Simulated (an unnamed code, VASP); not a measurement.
## One calculation of MoS2, two programs

```
CELL_PARAMETERS angstrom
3.19659 0.00000 0.00000
-1.59830 2.76833 0.00000
0.00000 0.00000 11.72803
ATOMIC_POSITIONS crystal
Mo 0.33333 0.66667 0.25000
Mo 0.66667 0.33333 0.75000
S 0.33333 0.66667 0.62049
S 0.66667 0.33333 0.12049
S 0.33333 0.66667 0.87951
S 0.66667 0.33333 0.37951
```

Change from the starting cell: strain +0.015 along x and y, -0.030 along z, atoms carried along.

Alike in both runs: task single point; functional PBE; dispersion D3(BJ); k mesh 12 × 12 × 4; occupations gaussian, width 0.05 eV; no spin polarisation.

|  | VASP | unnamed code |
| --- | --- | --- |
| version | VASP 6.6.1 | unnamed code |
| potentials or method | VASP PAW PBE potentials, release 64 (Mo_sv, S) | scalar-relativistic, plane waves, PAW |
| plane-wave cutoff (eV) | 520 | 420 |
| valence electrons in the cell | 52 | 52 |

The unnamed code gave:

```
gap on the k mesh at the Fermi level (eV)                     : 0.48
least direct gap on the mesh (eV)                             : 1.48
pressure (GPa)                                                : 0.7
traceless stress, the component that is largest in VASP (GPa) : 5.69
rms of the force components (eV/Å)                            : 0.261
```

Q: Which values does VASP return?

A: gap on the k mesh at the Fermi level (eV): 0.50; least direct gap on the mesh (eV): 1.48; pressure (GPa): 0.6; traceless stress, the component that is largest in VASP (GPa): 5.66; rms of the force components (eV/Å): 0.254.

Atom by atom the forces differ by 0.007 eV/Å (rms over components).

How long it took:

|  | VASP | unnamed code |
| --- | --- | --- |
| wall time | not given | 4.4 s |
| run on | 1 core | 2 threads |
| processor | Intel Xeon Platinum 8259CL (Skylake/Cascade Lake) | Intel Xeon at 2.7 GHz |
| launch command | `mpirun -np 1 vasp_std > vasp.out` | `dft run input.yaml --threads 2 --pin off --max-ram 5120MiB --backend cpu --events-out ev --progress --plain --runs-dir out` |

Each run was timed once on a host shared with other jobs, which can slow it. A time includes anything else that the run computed. The unnamed code was a development build.
